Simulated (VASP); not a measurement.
**Ga: single point with PBE**

The system is Ga.

```
Ga
1.0
     2.39976   -4.02203    0.00000
     2.39976    4.02203    0.00000
     0.00000    0.00000    4.72134
Ga
4
Direct
  0.84421 0.15579 0.08395
  0.65579 0.34421 0.58395
  0.15579 0.84421 0.91605
  0.34421 0.65579 0.41605
```

```json
{"Program": "VASP 6.6.1", "Task": "single point", "Functional": "PBE", "Potentials or basis": "VASP PAW PBE potentials, release 64 (Ga_d)", "Cutoff": "520 eV", "k mesh": "11 × 11 × 9", "Occupations": "fermi-dirac, width 0.1 eV", "Spin": "no spin polarisation"}
```

| Quantity | Value |
| --- | --- |
| Pressure | -4.0 GPa |
| Largest force | 0.082 eV/Å |
| Band gap on the k mesh | zero (bands 26 and 27 overlap by 1.08 eV) |

Forces on the atoms (eV/Å):
```
Ga   0.000  0.082 -0.010
Ga   0.000 -0.082 -0.010
Ga   0.000 -0.082  0.010
Ga   0.000  0.082  0.010
```

Stress tensor (GPa, compression positive):
```
-4.08  0.00  0.00
 0.00 -4.14  0.00
 0.00  0.00 -3.85
```

Levels at points of the mesh, in eV from the Fermi level:
```
           k point  band 23  band 24  band 25  band 26  band 27  band 28  band 29  band 30
(0.00, 0.00, 0.00)    -3.37    -2.28    -1.43    -0.51     0.71     0.92     1.09     4.31
```

It took 10 min on 1 thread of AMD EPYC 7R13 (shared host), peak memory 0.48 GiB.

Caveat: the cell stands under tension.
